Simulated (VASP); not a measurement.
# BaTiO3 (P4mm) in VASP: notebook

Runs on BaTiO3. Level: PBE. Tasks: relaxation of volume and atoms at fixed shape.

Everything below comes from runs of VASP 6.6.1. Logs are shortened: lines on timing, memory, paths and dates and some standing lists are left out, and cuts for length are marked.

## 1. The cell of the first run

It takes space group P4mm (No. 99, tetragonal). Conventional cell: a = 4.000 Å, b = 4.000 Å, c = 4.018 Å, α = 90.00°, β = 90.00°, γ = 90.00°. Ba (site symmetry 4mm) has 12 O at 2.79 to 2.88 Å and 8 Ti at 3.45 to 3.49 Å within 3.7 Å. Within 2.5 Å of Ti (site symmetry 4mm) lie 6 O at 1.89 to 2.13 Å. O (site symmetry 4mm) has 2 Ti at 1.89 to 2.13 Å within 2.5 Å. O (site symmetry 2mm) has 2 Ti at 2.00 Å and 4 Ba at 2.79 to 2.88 Å and 8 O at 2.83 to 2.84 Å within 2.9 Å.

## 2. Relaxation of volume and atoms at fixed shape, PBE

Contents of INCAR:

```
SYSTEM = BaTiO3
ALGO = Normal
EDIFF = 1E-7
EDIFFG = -0.01
ENCUT = 600
GGA = PE
GGA_COMPAT = .False.
IBRION = 2
ISIF = 8
ISMEAR = 0
LASPH = .True.
LCHARG = .False.
LREAL = .False.
LWAVE = .False.
NELM = 120
NELMIN = 4
NSW = 80
PREC = Accurate
SIGMA = 0.01
```

Contents of KPOINTS:

```
k-points
0
Gamma
  4 4 4
  0 0 0
```

Contents of POSCAR:

```
BaTiO3
1.0
    3.9998000000      0.0000000000      0.0000000000
    0.0000000000      3.9998000000      0.0000000000
    0.0000000000      0.0000000000      4.0180000000
Ba Ti O
1 1 3
Direct
    0.0000000000      0.0000000000      0.0000000000
    0.5000000000      0.5000000000      0.4900000000
    0.5000000000      0.5000000000      0.0190000000
    0.5000000000      0.0000000000      0.5170000000
    0.0000000000      0.5000000000      0.5170000000
```

Potentials or basis: VASP PAW PBE potentials, release 64 (Ba_sv, Ti_sv, O).

Launch:

```sh
cat potpaw_PBE.64/Ba_sv/POTCAR potpaw_PBE.64/Ti_sv/POTCAR potpaw_PBE.64/O/POTCAR > POTCAR
mpirun -np 1 vasp_std > vasp.out
```

OUTCAR:

```text
SYSTEM = BaTiO3
   EDIFF = 1E-7
   EDIFFG = -0.01
   ENCUT = 600
   GGA = PE
   IBRION = 2
   ISIF = 8
   ISMEAR = 0
   LASPH = .True.
   LREAL = .False.
   NELM = 120
   NELMIN = 4
   NSW = 80
   PREC = Accurate

 ion  position               nearest neighbor table
   1  0.000  0.000  0.000-   4 2.79   5 2.79   5 2.79   4 2.79   3 2.83   3 2.83   3 2.83   3 2.83
                             4 2.88   5 2.88   5 2.88   4 2.88   2 3.45   2 3.45   2 3.45   2 3.45
   2  0.500  0.500  0.490-   3 1.89   4 2.00   5 2.00   4 2.00   5 2.00   3 2.13   1 3.45   1 3.45
                             1 3.45   1 3.45   1 3.49   1 3.49   1 3.49   1 3.49
   3  0.500  0.500  0.019-   2 1.89   2 2.13   1 2.83   1 2.83   1 2.83   1 2.83
   4  0.500  0.000  0.517-   2 2.00   2 2.00   1 2.79   1 2.79   1 2.88   1 2.88
   5  0.000  0.500  0.517-   2 2.00   2 2.00   1 2.79   1 2.79   1 2.88   1 2.88

  LATTYP: Found a simple tetragonal cell.
 ALAT       =     3.9998000000
 C/A-ratio  =     1.0045502275

  Lattice vectors:

 A1 = (   3.9998000000,   0.0000000000,   0.0000000000)
 A2 = (   0.0000000000,   3.9998000000,   0.0000000000)
 A3 = (   0.0000000000,   0.0000000000,   4.0180000000)

Analysis of symmetry for initial positions (statically):
=====================================================================
 Subroutine PRICEL returns:
 Original cell was already a primitive cell.

 Routine SETGRP: Setting up the symmetry group for a
 simple tetragonal supercell.

 Subroutine GETGRP returns: Found  8 space group operations
 (whereof  8 operations were pure point group operations)
 out of a pool of 16 trial point group operations.

The static configuration has the point symmetry C_4v.

Analysis of symmetry for dynamics (positions and initial velocities):
=====================================================================
 Subroutine PRICEL returns:
 Original cell was already a primitive cell.

 Routine SETGRP: Setting up the symmetry group for a
 simple tetragonal supercell.

 Subroutine GETGRP returns: Found  8 space group operations
 (whereof  8 operations were pure point group operations)
 out of a pool of 16 trial point group operations.

The dynamic configuration has the point symmetry C_4v.

 Subroutine INISYM returns: Found  8 space group operations
 (whereof  8 operations are pure point group operations),
 and found     1 'primitive' translations

----------------------------------------------------------------------------------------

                                     Primitive cell

  volume of cell :      64.2816

  direct lattice vectors                    reciprocal lattice vectors
     3.999800000  0.000000000  0.000000000     0.250012501  0.000000000  0.000000000
     0.000000000  3.999800000  0.000000000     0.000000000  0.250012501  0.000000000
     0.000000000  0.000000000  4.018000000     0.000000000  0.000000000  0.248880040

  length of vectors
     3.999800000  3.999800000  4.018000000     0.250012501  0.250012501  0.248880040

  position of ions in fractional coordinates (direct lattice)
     0.000000000  0.000000000  0.000000000
     0.500000000  0.500000000  0.490000000
     0.500000000  0.500000000  0.019000000
     0.500000000  0.000000000  0.517000000
     0.000000000  0.500000000  0.517000000

  ion indices of the primitive-cell ions
   primitive index   ion index
                 1           1
                 2           2
                 3           3
                 4           4
                 5           5

----------------------------------------------------------------------------------------

 KPOINTS: k-points

Automatic generation of k-mesh.
 Grid dimensions read from file:
 generate k-points for:    4    4    4

 Generating k-lattice:

  Cartesian coordinates                     Fractional coordinates (reciprocal lattice)
     0.062503125  0.000000000  0.000000000     0.250000000  0.000000000  0.000000000
     0.000000000  0.062503125  0.000000000     0.000000000  0.250000000  0.000000000
     0.000000000  0.000000000  0.062220010     0.000000000  0.000000000  0.250000000

  Length of vectors
     0.062503125  0.062503125  0.062220010

  Shift w.r.t. Gamma in fractional coordinates (k-lattice)
     0.000000000  0.000000000  0.000000000

 Subroutine IBZKPT returns following result:
 ===========================================

 Found     18 irreducible k-points:

 Following reciprocal coordinates:
            Coordinates               Weight
  0.000000  0.000000  0.000000      1.000000
  0.250000  0.000000  0.000000      4.000000
  0.500000  0.000000  0.000000      2.000000
  0.250000  0.250000  0.000000      4.000000
  0.500000  0.250000  0.000000      4.000000
  0.500000  0.500000  0.000000      1.000000
[... 10 lines left out ...]
  0.500000  0.250000  0.500000      4.000000
  0.500000  0.500000  0.500000      1.000000
   k-points           NKPTS =     18   k-points in BZ     NKDIM =     18   number of bands    NBANDS=     24
   number of dos      NEDOS =    301   number of ions     NIONS =      5
   total plane-waves  NPLWV =  32768
   dimension x,y,z NGX =    32 NGY =   32 NGZ =   32
   dimension x,y,z NGXF=    64 NGYF=   64 NGZF=   64
   ions per type =               1   1   3
   NGX,Y,Z   is equivalent  to a cutoff of  13.30, 13.30, 13.24 a.u.
   NGXF,Y,Z  is equivalent  to a cutoff of  26.60, 26.60, 26.48 a.u.
 SYSTEM =  BaTiO3
   PREC   = accura    normal or accurate (medium, high low for compatibility)
   ISTART =      0    job   : 0-new  1-cont  2-samecut
   ICHARG =      2    charge: 1-file 2-atom 10-const
   ISPIN  =      1    spin polarized calculation?
   LNONCOLLINEAR =      F non collinear calculations
   LSORBIT =      F    spin-orbit coupling
   LASPH  =      T    aspherical Exc in radial PAW
   ENCUT  =  600.0 eV  44.10 Ry    6.64 a.u.   7.99  7.99  8.02*2*pi/ulx,y,z
   NELM   =    120;   NELMIN=  4; NELMDL= -5     # of ELM steps
   EDIFF  = 0.1E-06   stopping-criterion for ELM
   LREAL  =      F    real-space projection
   EDIFFG = -.1E-01   stopping-criterion for IOM
   NSW    =     80    number of steps for IOM
   IBRION =      2    ionic relax: 0-MD 1-quasi-New 2-CG
   NFREE  =      1    steps in history (QN), initial steepest desc. (CG)
   ISIF   =      8    stress and relaxation
   ISYM   =      2    0-nonsym 1-usesym 2-fastsym
   POTIM  = 0.5000    time-step for ionic-motion
   TEBEG  =    0.0;   TEEND  =   0.0 temperature during run
   PSTRESS=    0.0 pullay stress
   NELECT =      40.0000    total number of electrons
   NUPDOWN=      -1.0000    fix difference up-down
   EMIN   =  10.00;   EMAX   =-10.00  energy-range for DOS
   EFERMI =   0.00;   METHOD = LEGACY
   ISMEAR =     0;   SIGMA  =   0.01  broadening in eV -4-tet -1-fermi 0-gaus
   EFERMI_NEDOS =   21; number of points for ismear=-14 and -15
   IALGO  =     38    algorithm
   IMIX   =      4    mixing-type and parameters
     AMIX     =   0.40;   BMIX     =  1.00
     AMIX_MAG =   1.60;   BMIX_MAG =  1.00
  volume/ion in A,a.u.               =      12.86        86.76
  Fermi-wavevector in a.u.,A,eV,Ry     =   1.397653  2.641181 26.578078  1.953434
  Thomas-Fermi vector in A             =   2.520888
   LORBIT       =      0    0 simple, 1 ext, 2 COOP (PROOUT), +10 PAW based schemes
   GGA     = PE    functional components
   LHFCALC =     F    Hartree Fock is set to
   AEXX    =    0.0000 exact exchange contribution
   IVDW    =     0    specifies the selected vdW correction
   LEPSILON=     F    determine dielectric tensor
   LRPA    =     F    only Hartree local field effects (RPA)
 conjugate gradient relaxation of ions
 non-spin polarized calculation
 Gauss-broadening in eV      SIGMA  =   0.01
  energy-cutoff  :      600.00
  volume of cell :       64.28
 maximum number of plane-waves:      2176
 NGX is ok and might be reduce to    32

--------------------------------------- Ionic step        1  -------------------------------------------

 number of electron      39.9999999 magnetization

 Free energy of the ion-electron system (eV)
  ---------------------------------------------------
  ext. energy  EPLUGINS =         0.00000000
  ---------------------------------------------------
  free energy    TOTEN  =       -39.97895899 eV

  energy without entropy =      -39.97895899  energy(sigma->0) =      -39.97895899

------------------------ aborting loop because EDIFF is reached ----------------------------------------

  FORCE on cell =-STRESS in cart. coord.  units (eV):
  Direction    XX          YY          ZZ          XY          YZ          ZX
  --------------------------------------------------------------------------------------
  -------------------------------------------------------------------------------------
  Total        1.4978202      1.4978202      1.8919978      0.0000000     -0.0000000      0.0000000
  in kB       37.3322182     37.3322182     47.1568430      0.0000000     -0.0000000      0.0000000
  external PRESSURE =      40.6070931 kB  Pullay stress =       0.0000000 kB
[... 98 lines left out ...]
  FREE ENERGIE OF THE ION-ELECTRON SYSTEM (eV)
  ---------------------------------------------------
  free  energy   TOTEN  =       -40.0041574761 eV

  energy  without entropy=      -40.0041574761  energy(sigma->0) =      -40.00415748

[... ionic steps 4 to 8 ...]

--------------------------------------- Ionic step        9  -------------------------------------------

 number of electron      40.0000016 magnetization

------------------------ aborting loop because EDIFF is reached ----------------------------------------

  FORCE on cell =-STRESS in cart. coord.  units (eV):
  Direction    XX          YY          ZZ          XY          YZ          ZX
  --------------------------------------------------------------------------------------
  -------------------------------------------------------------------------------------
  Total       -0.5129592     -0.5129592      1.1689302      0.0000000      0.0000000      0.0000000
  in kB      -12.3706601    -12.3706601     28.1902308      0.0000000      0.0000000      0.0000000
  external PRESSURE =       1.1496369 kB  Pullay stress =       0.0000000 kB
[... 63 lines left out ...]
  energy  without entropy=      -40.0165845117  energy(sigma->0) =      -40.01658451

--------------------------------------- Ionic step       11  -------------------------------------------

 number of electron      40.0000017 magnetization

 Free energy of the ion-electron system (eV)
  ---------------------------------------------------
  ext. energy  EPLUGINS =         0.00000000
  ---------------------------------------------------
  free energy    TOTEN  =       -40.01668278 eV

  energy without entropy =      -40.01668278  energy(sigma->0) =      -40.01668278

 E-fermi :   3.8216     XC(G=0): -11.0580

 val. band max:        3.6463986153   @ k =   0.5000   0.5000   0.5000
 cond. band min:       5.3872095157   @ k =   0.0000   0.0000   0.0000
 fundamental gap:      1.7408109004
 Fermi energy:         3.8216325914

 k-point     1 :       0.0000    0.0000    0.0000
  band No.  band energies     occupation
      1     -53.0249      2.00000
      2     -29.3058      2.00000
      3     -29.2199      2.00000
      4     -29.2199      2.00000
      5     -21.3694      2.00000
      6     -13.2656      2.00000
[... 507 lines left out ...]
  FREE ENERGIE OF THE ION-ELECTRON SYSTEM (eV)
  ---------------------------------------------------
  free  energy   TOTEN  =       -40.0166827824 eV

  energy  without entropy=      -40.0166827824  energy(sigma->0) =      -40.01668278

 reached required accuracy - stopping structural energy minimisation
```

Wall time 3.7 min (1 thread of Intel Xeon 8481C, shared host); peak memory 0.21 GiB.

What came out:

```
Free energy                           : -40.0167 eV
Relaxed volume                        : 13.29 Å³/atom
Relaxed cell                          : a = 4.045 Å, b = 4.045 Å, c = 4.063 Å, α = 90.00°, β = 90.00°, γ = 90.00°
Space group after relaxing (to 0.1 Å) : P4mm (No. 99)
Energy gained by relaxing             : 7.5 meV/atom
Ionic steps                           : 11
Pressure after relaxing               : 0.0 GPa
Largest force after relaxing          : 0.009 eV/Å
Band gap on the k mesh                : 1.74 eV (least direct gap 2.15 eV)
```

Forces on the atoms (eV/Å):
```
Ba   0.000  0.000 -0.006
Ti   0.000  0.000  0.009
O    0.000  0.000  0.007
O    0.000  0.000 -0.005
O    0.000  0.000 -0.005
```

Step by step:
```tsv
step	energy change (eV)	largest force (eV/Å)	pressure (GPa)	volume (Å³)
1	0.0000	0.3087	4.06	64.28
2	-0.0154	0.4586	-3.09	67.36
3	-0.0252	0.3923	-0.49	66.14
4	-0.0347	0.1854	-0.14	66.25
5	-0.0368	0.0586	0.19	66.33
6	-0.0368	0.0572	0.17	66.32
7	-0.0373	0.0511	-0.09	66.47
8	-0.0374	0.0476	-0.24	66.56
9	-0.0376	0.0506	0.11	66.44
10	-0.0376	0.0429	0.05	66.46
11	-0.0377	0.0089	-0.02	66.47
```

Final structure:
```yaml
crystal:
  lattice:
    - [4.04459, 0.00000, 0.00000]
    - [0.00000, 4.04459, 0.00000]
    - [0.00000, 0.00000, 4.06300]
  atoms:
    - { symbol: Ba, position: [0.00000, 0.00000, 0.99830] }
    - { symbol: Ti, position: [0.50000, 0.50000, 0.48098] }
    - { symbol: O, position: [0.50000, 0.50000, 0.02966] }
    - { symbol: O, position: [0.50000, 0.00000, 0.51703] }
    - { symbol: O, position: [0.00000, 0.50000, 0.51703] }
```

Caveat: spin-orbit coupling is left out, which moves the levels of the heavy elements. PBE usually gives volumes a little too large and moduli too small.

[end of part 1 of 2]
